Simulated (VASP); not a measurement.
# BeCo (Pm-3m) in VASP: notebook

Runs on BeCo. Level: LDA. Tasks: single point, relaxation of cell and atoms.

All numbers are computed with VASP 6.6.1; they aren't measurements. Logs are shortened: lines on timing, memory, paths and dates and some standing lists are left out, and cuts for length are marked.

### Step 1. The cell of the first run

It takes space group Pm-3m (No. 221, cubic). The conventional cell has a = 2.538 Å, b = 2.538 Å, c = 2.538 Å, α = 90.00°, β = 90.00°, γ = 90.00°. Be (site symmetry m-3m) has 8 Co at 2.20 Å and 6 Be at 2.54 Å within 2.9 Å. Within 2.9 Å of Co (site symmetry m-3m) lie 8 Be at 2.20 Å and 6 Co at 2.54 Å.

### Step 2. Single point, LDA, collinear spin, ferromagnetic start

INCAR reads:

```
  PREC = Accurate
  ENCUT = 520
  EDIFF = 1E-7
  ISMEAR = 0
  SIGMA = 0.1
  LREAL = F
  LASPH = T
  NELM = 150
  ALGO = Normal
  ISIF = 2
  LWAVE = F
  LCHARG = F
  ISPIN = 2
  MAGMOM = 0 0.47
  LORBIT = 11
  LMAXMIX = 4
  GGA = CA
  NBANDS = 16
```

KPOINTS reads:

```
Automatic mesh
0
Gamma
  16 16 16
```

POSCAR reads:

```
BeCo
1.0
    2.5379475704      0.0000000000      0.0000000000
    0.0000000000      2.5379475704      0.0000000000
    0.0000000000      0.0000000000      2.5379475704
Be Co
1 1
Direct
    0.0000000000      0.0000000000      0.0000000000
    0.5000000000      0.5000000000      0.5000000000
```

Potentials or basis: VASP PAW LDA potentials, release 64 (Be, Co).

Command:

```bash
> cat potpaw_LDA.64/Be/POTCAR potpaw_LDA.64/Co/POTCAR > POTCAR
> mpirun -np 1 vasp_std > vasp.out
```

OUTCAR:

```text
PREC = Accurate
   ENCUT = 520
   EDIFF = 1E-7
   ISMEAR = 0
   LREAL = F
   LASPH = T
   NELM = 150
   ISIF = 2
   ISPIN = 2
   LORBIT = 11
   GGA = CA

 ion  position               nearest neighbor table
   1  0.000  0.000  0.000-   2 2.20   2 2.20   2 2.20   2 2.20   2 2.20   2 2.20   2 2.20   2 2.20

   2  0.500  0.500  0.500-   1 2.20   1 2.20   1 2.20   1 2.20   1 2.20   1 2.20   1 2.20   1 2.20

  LATTYP: Found a simple cubic cell.
 ALAT       =     2.5379475704

  Lattice vectors:

 A1 = (   2.5379475704,   0.0000000000,   0.0000000000)
 A2 = (   0.0000000000,   2.5379475704,   0.0000000000)
 A3 = (   0.0000000000,   0.0000000000,   2.5379475704)

Analysis of symmetry for initial positions (statically):
=====================================================================
 Subroutine PRICEL returns:
 Original cell was already a primitive cell.

 Routine SETGRP: Setting up the symmetry group for a
 simple cubic supercell.

 Subroutine GETGRP returns: Found 48 space group operations
 (whereof 48 operations were pure point group operations)
 out of a pool of 48 trial point group operations.

The static configuration has the point symmetry O_h .

Analysis of symmetry for dynamics (positions and initial velocities):
=====================================================================
 Subroutine PRICEL returns:
 Original cell was already a primitive cell.

 Routine SETGRP: Setting up the symmetry group for a
 simple cubic supercell.

 Subroutine GETGRP returns: Found 48 space group operations
 (whereof 48 operations were pure point group operations)
 out of a pool of 48 trial point group operations.

The dynamic configuration has the point symmetry O_h .

Analysis of structural, dynamic, and magnetic symmetry:
=====================================================================
 Subroutine PRICEL returns:
 Original cell was already a primitive cell.

 Routine SETGRP: Setting up the symmetry group for a
 simple cubic supercell.

 Subroutine GETGRP returns: Found 48 space group operations
 (whereof 48 operations were pure point group operations)
 out of a pool of 48 trial point group operations.

The overall configuration has the point symmetry O_h .

 Subroutine INISYM returns: Found 48 space group operations
 (whereof 48 operations are pure point group operations),
 and found     1 'primitive' translations

----------------------------------------------------------------------------------------

                                     Primitive cell

  volume of cell :      16.3474

  direct lattice vectors                    reciprocal lattice vectors
     2.537947570  0.000000000  0.000000000     0.394019172  0.000000000  0.000000000
     0.000000000  2.537947570  0.000000000     0.000000000  0.394019172  0.000000000
     0.000000000  0.000000000  2.537947570     0.000000000  0.000000000  0.394019172

  length of vectors
     2.537947570  2.537947570  2.537947570     0.394019172  0.394019172  0.394019172

  position of ions in fractional coordinates (direct lattice)
     0.000000000  0.000000000  0.000000000
     0.500000000  0.500000000  0.500000000

  ion indices of the primitive-cell ions
   primitive index   ion index
                 1           1
                 2           2

----------------------------------------------------------------------------------------

 KPOINTS: Automatic mesh

Automatic generation of k-mesh.
 Grid dimensions read from file:
 generate k-points for:   16   16   16

 Generating k-lattice:

  Cartesian coordinates                     Fractional coordinates (reciprocal lattice)
     0.024626198  0.000000000  0.000000000     0.062500000  0.000000000  0.000000000
     0.000000000  0.024626198  0.000000000     0.000000000  0.062500000  0.000000000
     0.000000000  0.000000000  0.024626198     0.000000000  0.000000000  0.062500000

  Length of vectors
     0.024626198  0.024626198  0.024626198

  Shift w.r.t. Gamma in fractional coordinates (k-lattice)
     0.000000000  0.000000000  0.000000000

 Subroutine IBZKPT returns following result:
 ===========================================

 Found    165 irreducible k-points:

 Following reciprocal coordinates:
            Coordinates               Weight
  0.000000  0.000000  0.000000      1.000000
  0.062500  0.000000  0.000000      6.000000
  0.125000  0.000000  0.000000      6.000000
  0.187500  0.000000  0.000000      6.000000
  0.250000  0.000000  0.000000      6.000000
  0.312500  0.000000  0.000000      6.000000
[... 16 lines left out ...]
  0.437500  0.125000  0.000000     24.000000
  0.500000  0.125000  0.000000     12.000000
 [... further k-points ...]
   k-points           NKPTS =    165   k-points in BZ     NKDIM =    165   number of bands    NBANDS=     16
   number of dos      NEDOS =    301   number of ions     NIONS =      2
   total plane-waves  NPLWV =   8000
   dimension x,y,z NGX =    20 NGY =   20 NGZ =   20
   dimension x,y,z NGXF=    40 NGYF=   40 NGZF=   40
   ions per type =               1   1
   NGX,Y,Z   is equivalent  to a cutoff of  13.10, 13.10, 13.10 a.u.
   NGXF,Y,Z  is equivalent  to a cutoff of  26.20, 26.20, 26.20 a.u.
 SYSTEM =  unknown system
   PREC   = accura    normal or accurate (medium, high low for compatibility)
   ISTART =      0    job   : 0-new  1-cont  2-samecut
   ICHARG =      2    charge: 1-file 2-atom 10-const
   ISPIN  =      2    spin polarized calculation?
   LNONCOLLINEAR =      F non collinear calculations
   LSORBIT =      F    spin-orbit coupling
   LASPH  =      T    aspherical Exc in radial PAW
   ENCUT  =  520.0 eV  38.22 Ry    6.18 a.u.   4.72  4.72  4.72*2*pi/ulx,y,z
   NELM   =    150;   NELMIN=  2; NELMDL= -5     # of ELM steps
   EDIFF  = 0.1E-06   stopping-criterion for ELM
   LREAL  =      F    real-space projection
   EDIFFG = 0.1E-05   stopping-criterion for IOM
   NSW    =      0    number of steps for IOM
   IBRION =     -1    ionic relax: 0-MD 1-quasi-New 2-CG
   NFREE  =      0    steps in history (QN), initial steepest desc. (CG)
   ISIF   =      2    stress and relaxation
   ISYM   =      2    0-nonsym 1-usesym 2-fastsym
   POTIM  = 0.5000    time-step for ionic-motion
   TEBEG  =    0.0;   TEEND  =   0.0 temperature during run
   PSTRESS=    0.0 pullay stress
   NELECT =      11.0000    total number of electrons
   NUPDOWN=      -1.0000    fix difference up-down
   EMIN   =  10.00;   EMAX   =-10.00  energy-range for DOS
   EFERMI =   0.00;   METHOD = LEGACY
   ISMEAR =     0;   SIGMA  =   0.10  broadening in eV -4-tet -1-fermi 0-gaus
   EFERMI_NEDOS =   21; number of points for ismear=-14 and -15
   IALGO  =     38    algorithm
   IMIX   =      4    mixing-type and parameters
     AMIX     =   0.40;   BMIX     =  1.00
     AMIX_MAG =   1.60;   BMIX_MAG =  1.00
  volume/ion in A,a.u.               =       8.17        55.16
  Fermi-wavevector in a.u.,A,eV,Ry     =   1.434574  2.710953 28.000841  2.058004
  Thomas-Fermi vector in A             =   2.553968
   LORBIT       =     11    0 simple, 1 ext, 2 COOP (PROOUT), +10 PAW based schemes
   GGA     = CA    functional components
   LHFCALC =     F    Hartree Fock is set to
   AEXX    =    0.0000 exact exchange contribution
   IVDW    =     0    specifies the selected vdW correction
   LEPSILON=     F    determine dielectric tensor
   LRPA    =     F    only Hartree local field effects (RPA)
 spin polarized calculation
 Gauss-broadening in eV      SIGMA  =   0.10
  energy-cutoff  :      520.00
  volume of cell :       16.35
 maximum number of plane-waves:       466
 NGX is ok and might be reduce to    20

 number of electron      11.0000005 magnetization       0.2951999

 Free energy of the ion-electron system (eV)
  ---------------------------------------------------
  ext. energy  EPLUGINS =         0.00000000
  ---------------------------------------------------
  free energy    TOTEN  =       -13.07602103 eV

  energy without entropy =      -13.06662582  energy(sigma->0) =      -13.07132343

 E-fermi :   9.4283     XC(G=0): -13.0927

 val. band max:        9.4254151537   @ k =   0.4375   0.3750   0.1875
 cond. band min:       9.4347724635   @ k =   0.2500   0.1250   0.0625
 fundamental gap:      0.0093573098
 Fermi energy:         9.4283368362

 spin component 1

 k-point     1 :       0.0000    0.0000    0.0000
  band No.  band energies     occupation
      1      -0.3705      1.00000
      2       6.3916      1.00000
      3       6.3916      1.00000
      4       9.2983      0.96706
      5       9.2983      0.96705
      6       9.2983      0.96705
[... 8 lines left out ...]
     15      40.3269      0.00000
     16      41.8310      0.00000

 k-point     2 :       0.0625    0.0000    0.0000
  band No.  band energies     occupation
      1      -0.2878      1.00000
      2       6.4041      1.00000
      3       6.4107      1.00000
      4       9.2351      0.99686
      5       9.2351      0.99686
      6       9.3024      0.96250
[... 8 lines left out ...]
     15      40.0600      0.00000
     16      40.7772      0.00000

 k-point     3 :       0.1250    0.0000    0.0000
  band No.  band energies     occupation
      1      -0.0429      1.00000
      2       6.4335      1.00000
      3       6.4657      1.00000
      4       9.0628      1.00000
      5       9.0628      1.00000
      6       9.3143      0.94663
[... 8 lines left out ...]
     15      38.9893      0.00000
     16      39.5052      0.00000
[... 362 lines left out ...]
 k-point    23 :       0.4375    0.1250    0.0000
  band No.  band energies     occupation
      1       3.2014      1.00000
      2       5.5282      1.00000
      3       7.0301      1.00000
      4       8.0290      1.00000
      5       8.0784      1.00000
      6       9.2543      0.99308
[... 8 lines left out ...]
     15      36.3295      0.00000
     16      41.1004      0.00000

 k-point    24 :       0.5000    0.1250    0.0000
  band No.  band energies     occupation
      1       3.5344      1.00000
      2       5.2606      1.00000
      3       7.0599      1.00000
      4       8.0207      1.00000
      5       8.0386      1.00000
      6       9.2604      0.99123
[... 8 lines left out ...]
     15      36.1173      0.00000
     16      41.2743      0.00000

 [... further k-points ...]

 spin component 2

 k-point     1 :       0.0000    0.0000    0.0000
  band No.  band energies     occupation
      1      -0.3492      1.00000
      2       6.5955      1.00000
      3       6.5955      1.00000
      4       9.6156      0.00404
      5       9.6156      0.00404
      6       9.6156      0.00404
[... 8 lines left out ...]
     15      40.3780      0.00000
     16      41.8541      0.00000

 k-point     2 :       0.0625    0.0000    0.0000
  band No.  band energies     occupation
      1      -0.2665      1.00000
      2       6.6061      1.00000
      3       6.6152      1.00000
      4       9.5494      0.04343
      5       9.5494      0.04343
      6       9.6199      0.00338
[... 8 lines left out ...]
     15      40.1101      0.00000
     16      40.8062      0.00000

 k-point     3 :       0.1250    0.0000    0.0000
  band No.  band energies     occupation
      1      -0.0216      1.00000
      2       6.6291      1.00000
      3       6.6718      1.00000
      4       9.3695      0.79734
      5       9.3695      0.79734
      6       9.6320      0.00198
[... 8 lines left out ...]
     15      39.0269      0.00000
     16      39.5528      0.00000
[... 362 lines left out ...]
 k-point    23 :       0.4375    0.1250    0.0000
  band No.  band energies     occupation
      1       3.2459      1.00000
      2       5.5863      1.00000
      3       7.2490      1.00000
      4       8.2674      1.00000
      5       8.3544      1.00000
      6       9.5703      0.02236
[... 8 lines left out ...]
     15      36.3914      0.00000
     16      41.1355      0.00000

 k-point    24 :       0.5000    0.1250    0.0000
  band No.  band energies     occupation
      1       3.5911      1.00000
      2       5.2971      1.00000
      3       7.2806      1.00000
      4       8.2532      1.00000
      5       8.3137      1.00000
      6       9.5766      0.01803
[... 8 lines left out ...]
     15      36.1810      0.00000
     16      41.3077      0.00000

 [... further k-points ...]

------------------------ aborting loop because EDIFF is reached ----------------------------------------

  FORCE on cell =-STRESS in cart. coord.  units (eV):
  Direction    XX          YY          ZZ          XY          YZ          ZX
  --------------------------------------------------------------------------------------
  -------------------------------------------------------------------------------------
  Total        0.0336463      0.0336463      0.0336463      0.0000000      0.0000000      0.0000000
  in kB        3.2976171      3.2976171      3.2976171      0.0000000      0.0000000      0.0000000
  external PRESSURE =       3.2976171 kB  Pullay stress =       0.0000000 kB

 VOLUME and BASIS-vectors are now :
 -----------------------------------------------------------------------------
  energy-cutoff  :      520.00
  volume of cell :       16.35
      direct lattice vectors                 reciprocal lattice vectors
     2.537947570  0.000000000  0.000000000     0.394019172  0.000000000  0.000000000
     0.000000000  2.537947570  0.000000000     0.000000000  0.394019172  0.000000000
     0.000000000  0.000000000  2.537947570     0.000000000  0.000000000  0.394019172

 POSITION                                       TOTAL-FORCE (eV/Angst)
 -----------------------------------------------------------------------------------
      0.00000      0.00000      0.00000         0.000000      0.000000      0.000000
      1.26897      1.26897      1.26897         0.000000      0.000000      0.000000
 -----------------------------------------------------------------------------------
    total drift:                               -0.000000      0.000000      0.000000

  FREE ENERGIE OF THE ION-ELECTRON SYSTEM (eV)
  ---------------------------------------------------
  free  energy   TOTEN  =       -13.0760210331 eV

  energy  without entropy=      -13.0666258176  energy(sigma->0) =      -13.07132343

 total charge

# of ion       s       p       d       tot
------------------------------------------
    1        0.475   0.784   0.000   1.259
    2        0.511   0.625   7.495   8.631
--------------------------------------------------
tot          0.986   1.409   7.495   9.890

 magnetization (x)

# of ion       s       p       d       tot
------------------------------------------
    1       -0.003  -0.011   0.000  -0.014
    2        0.000   0.001   0.307   0.308
--------------------------------------------------
tot         -0.003  -0.010   0.307   0.294
```

It took 52 s on 1 thread of AMD EPYC 9R45 (Zen 5), shared host; peak memory 0.14 GiB.

Results:

- Free energy: -13.0760 eV
- Pressure: 0.3 GPa
- Net moment: 0.30 μB per cell
- Site moments: Be -0.01; Co +0.31 μB
- Valence electrons inside the program's atomic spheres: Be 1.26; Co 8.63

Levels at points of the mesh, in eV from the Fermi level:
Spin up:
```
           k point  band 2  band 3  band 4  band 5  band 6  band 7  band 8  band 9  band 10  band 11
(0.00, 0.00, 0.00)   -3.04   -3.04   -0.13   -0.13   -0.13    8.01    8.01    8.01    16.06    16.06
(0.50, 0.00, 0.00)   -4.09   -2.51   -1.46   -1.46   -0.02    1.45   13.05   13.05    16.03    18.65
(0.50, 0.50, 0.00)   -2.57   -1.35   -1.35   -0.95   -0.95    0.59    6.98    7.85    12.97    20.93
(0.50, 0.50, 0.50)   -4.26   -4.26    0.64    0.64    7.10    7.10    7.10    7.74     7.74     7.74
```
Spin down:
| k point | band 2 | band 3 | band 4 | band 5 | band 6 | band 7 | band 8 | band 9 |
| --- | --- | --- | --- | --- | --- | --- | --- | --- |
| (0.00, 0.00, 0.00) | -2.83 | -2.83 | 0.19 | 0.19 | 0.19 | 8.02 | 8.02 | 8.02 |
| (0.50, 0.00, 0.00) | -4.08 | -2.28 | -1.19 | -1.19 | 0.30 | 1.69 | 13.08 | 13.08 |
| (0.50, 0.50, 0.00) | -2.38 | -1.34 | -1.34 | -0.66 | -0.66 | 0.86 | 7.11 | 8.01 |
| (0.50, 0.50, 0.50) | -4.10 | -4.10 | 0.91 | 0.91 | 7.15 | 7.15 | 7.15 | 7.89 |

### Step 3. Relaxation of cell and atoms, LDA, collinear spin, ferromagnetic start

This run uses another cell than the first one, of 8.72 Å³/atom.

INCAR reads:

```
PREC     = Accurate       # precision mode
ENCUT    = 600            # plane-wave cutoff, eV
EDIFF    = 1E-7           # SCF threshold, eV
ISMEAR   = 0              # smearing method
SIGMA    = 0.1            # smearing width, eV
LREAL    = False          # projectors in reciprocal space
LASPH    = True           # aspherical terms in the spheres
NELM     = 150            # most SCF steps
ALGO     = Normal         # electronic algorithm
ISIF     = 3              # what is computed and relaxed
LWAVE    = False          # write WAVECAR
LCHARG   = False          # write CHGCAR
ISPIN    = 2              # spin polarisation
MAGMOM   = 0 0.47         # initial moments
LORBIT   = 11             # projections on sites
LMAXMIX  = 4              # l up to which the mixer works
GGA      = CA             # functional
IBRION   = 2              # ionic algorithm
NSW      = 70             # ionic steps
EDIFFG   = -0.005         # ionic threshold
```

KPOINTS is that of step 2.

POSCAR reads:

```
BeCo
1.0
    2.5928034404      0.0000000000      0.0000000000
    0.0000000000      2.5928034404      0.0000000000
    0.0000000000      0.0000000000      2.5928034404
Be Co
1 1
Direct
    0.0000000000      0.0000000000      0.0000000000
    0.5000000000      0.5000000000      0.5000000000
```

Potentials or basis: VASP PAW LDA potentials, release 64 (Be, Co).

Command:

```bash
> cat potpaw_LDA.64/Be/POTCAR potpaw_LDA.64/Co/POTCAR > POTCAR
> mpirun -np 1 vasp_std > vasp.out
```

Run time: 98 s. Hardware: 1 thread of AMD EPYC 9R45 (Zen 5), shared host; peak memory 0.17 GiB.

It converged, with:

* Free energy: -13.0764 eV
* Relaxed volume: 8.18 Å³/atom
* Relaxed cell: a = 2.539 Å, b = 2.539 Å, c = 2.539 Å, α = 90.00°, β = 90.00°, γ = 90.00°
* Space group after relaxing (to 0.1 Å): Pm-3m (No. 221)
* Energy gained by relaxing: 22.2 meV/atom
* Ionic steps: 3
* Pressure after relaxing: 0.0 GPa
* Net moment: 0.30 μB per cell
* Site moments: Be -0.01; Co +0.31 μB
* Valence electrons inside the program's atomic spheres: Be 1.26; Co 8.63

Step by step:
```
step  energy change (eV)  largest force (eV/Å)  pressure (GPa)  volume (Å³)
   1              0.0000                0.0000          -12.67        17.43
   2             -0.0266                0.0000            9.56        15.75
   3             -0.0444                0.0000           -0.03        16.37
```

Final structure:
```xyz
2
Lattice="2.5391 0.0000 0.0000 0.0000 2.5391 0.0000 0.0000 0.0000 2.5391" Properties=species:S:1:pos:R:3 pbc="T T T"
Be    0.0000    0.0000    0.0000
Co    1.2695    1.2695    1.2695
```

Levels at points of the mesh, in eV from the Fermi level:
Spin up:
```
           k point  band 3  band 4  band 5  band 6  band 7  band 8  band 9
(0.00, 0.00, 0.00)   -3.03   -0.13   -0.13   -0.13    8.00    8.00    8.00
(0.50, 0.00, 0.00)   -2.50   -1.46   -1.46   -0.02    1.45   13.03   13.03
(0.50, 0.50, 0.00)   -1.35   -1.35   -0.95   -0.95    0.58    6.97    7.84
(0.50, 0.50, 0.50)   -4.26    0.63    0.63    7.10    7.10    7.10    7.73
```
Spin down:
| k point | band 2 | band 3 | band 4 | band 5 | band 6 | band 7 | band 8 | band 9 |
| --- | --- | --- | --- | --- | --- | --- | --- | --- |
| (0.00, 0.00, 0.00) | -2.83 | -2.83 | 0.19 | 0.19 | 0.19 | 8.01 | 8.01 | 8.01 |
| (0.50, 0.00, 0.00) | -4.08 | -2.28 | -1.19 | -1.19 | 0.30 | 1.69 | 13.07 | 13.07 |
| (0.50, 0.50, 0.00) | -2.37 | -1.33 | -1.33 | -0.65 | -0.65 | 0.86 | 7.10 | 8.00 |
| (0.50, 0.50, 0.50) | -4.09 | -4.09 | 0.91 | 0.91 | 7.14 | 7.14 | 7.14 | 7.88 |
